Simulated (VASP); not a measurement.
Input of a VASP 6.6.1 run:

Contents of INCAR:

```
SYSTEM = Rh
PREC = Accurate ; ENCUT = 600
EDIFF = 1E-8 ; ISMEAR = -1
SIGMA = 0.05 ; LREAL = .FALSE.
LASPH = .TRUE. ; NELM = 100
ALGO = Normal ; ISIF = 3
LWAVE = .FALSE. ; LCHARG = .TRUE.
GGA = CA ; IBRION = 6
NFREE = 2 ; POTIM = 0.015
NSW = 1
```

Contents of KPOINTS:

```
Automatic mesh
0
G
  24 24 24
  0 0 0
```

The input POSCAR:

```
Rh
1.0
    0.0000000000      1.8638537901      1.8638537901
    1.8638537901      0.0000000000      1.8638537901
    1.8638537901      1.8638537901      0.0000000000
Rh
1
Direct
    0.0000000000      0.0000000000      0.0000000000
```

Potentials or basis: VASP PAW LDA potentials, release 64 (Rh_pv).

The run is started by

```sh
$ cat potpaw_LDA.64/Rh_pv/POTCAR > POTCAR
$ mpirun -np 1 vasp_std > vasp.out
```

Problem. Estimate the elastic constants C11, C12, C44.

Solution. 555, 258, 247 GPa.

Problem. Estimate the Voigt bulk modulus.

Solution. 357 GPa.

Clamped-ion elastic tensor (GPa):
```
555 258 258   0   0   0
258 555 258   0   0   0
258 258 555   0   0   0
  0   0   0 247   0   0
  0   0   0   0 247   0
  0   0   0   0   0 247
```

On the elastic constants: the cell is under a pressure of 7.9 GPa, the mean of the first three numbers on the first "in kB" line of OUTCAR. VASP's IBRION = 6 tables leave the pressure out of the nine constants of the upper-left block (C11, C12, …, C33). This is a convention, and it matters only for a stressed cell: the moduli and the test of stability need the slopes of stress against strain, which include it. So 7.9 GPa was added to those nine, and the others, such as C44, are unchanged. That makes C11 555 GPa in place of 547, and the Voigt bulk modulus 357 GPa in place of 349.

Caveat: the cell is under stress, which shifts elastic constants.

Cost: the LDA elastic-constant run behind this took 64 min on one MPI rank of Intel Xeon 8259CL. The host was shared, so the time is rough.
